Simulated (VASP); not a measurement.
C: relaxation of cell and atoms with LDA

The system is C.

```
C
1.0
     2.51800    0.00000    0.00000
    -1.25900    2.18065    0.00000
     0.00000    0.00000    8.30446
C
8
Direct
  0.00000 0.00000 0.00078
  0.33333 0.66667 0.24928
  0.00000 0.00000 0.50078
  0.66667 0.33333 0.74928
  0.00000 0.00000 0.18672
  0.33333 0.66667 0.43822
  0.00000 0.00000 0.68672
  0.66667 0.33333 0.93822
```

```
Program                : VASP 6.6.1
Task                   : relaxation of cell and atoms
Functional             : LDA
Potentials or basis    : VASP PAW LDA potentials, release 64 (C)
Cutoff                 : 600 eV
k mesh                 : 12 × 12 × 4
Occupations            : fermi-dirac, width 0.02 eV
Spin                   : no spin polarisation
Dipole correction      : no
Further INCAR settings : ALGO = Normal; EDIFF = 1e-07; IBRION = 2; EDIFFG = -0.005; NSW = 80; ISIF = 3
```

```yaml
Relaxed_volume: 5.52 Å³/atom
Relaxed_cell: a = 2.491 Å, b = 2.491 Å, c = 8.219 Å, α = 90.00°, β = 90.00°, γ = 120.00°
Space_group_after_relaxing_to_0.1_Å: P6_3/mmc (No. 194)
Energy_gained_by_relaxing: 8.0 meV/atom
Ionic_steps: 8
Pressure_after_relaxing: 0.0 GPa
Band_gap_on_the_k_mesh: 4.58 eV (least direct gap 5.32 eV)
```

Step by step:
```tsv
step	energy change (eV)	largest force (eV/Å)	pressure (GPa)	volume (Å³)
1	0.0000	0.0140	-13.98	45.60
2	0.0474	0.0942	20.67	42.39
3	-0.0638	0.0293	-0.15	44.19
4	-0.0638	0.0302	0.15	44.16
5	-0.0637	0.0548	0.16	44.16
6	-0.0639	0.0043	0.15	44.16
7	-0.0639	0.0047	-0.12	44.18
8	-0.0639	0.0007	0.00	44.17
```

Final structure:
```
C
1.0
     2.49115    0.00000    0.00000
    -1.24557    2.15740    0.00000
     0.00000    0.00000    8.21885
C
8
Direct
  0.00000 0.00000 0.00081
  0.33333 0.66667 0.24930
  0.00000 0.00000 0.50081
  0.66667 0.33333 0.74930
  0.00000 0.00000 0.18669
  0.33333 0.66667 0.43820
  0.00000 0.00000 0.68669
  0.66667 0.33333 0.93820
```

Levels at points of the mesh, in eV from the valence-band top:
| k point | band 12 | band 13 | band 14 | band 15 | band 16 | band 17 | band 18 | band 19 | band 20 | band 21 |
| --- | --- | --- | --- | --- | --- | --- | --- | --- | --- | --- |
| (0.00, 0.00, 0.00) | -1.77 | -1.77 | -0.24 | 0.00 | 0.00 | 5.32 | 5.32 | 5.49 | 7.15 | 7.15 |
| (0.50, 0.00, 0.00) | -5.15 | -5.05 | -4.77 | -3.78 | -3.03 | 4.64 | 5.63 | 6.02 | 6.04 | 6.82 |
| (0.00, 0.00, 0.50) | -2.67 | -0.67 | -0.67 | -0.67 | -0.67 | 6.10 | 6.10 | 6.10 | 6.10 | 6.78 |
| (0.50, 0.00, 0.50) | -6.15 | -4.84 | -4.84 | -3.75 | -3.75 | 4.98 | 4.98 | 6.98 | 6.98 | 7.64 |

It took 2.8 min on 1 thread of Intel(R) Xeon(R) Platinum 8259CL CPU @ 2.50GHz (Skylake/Cascade Lake), on a shared host, peak memory 0.17 GiB.

A k mesh can miss the band edges.
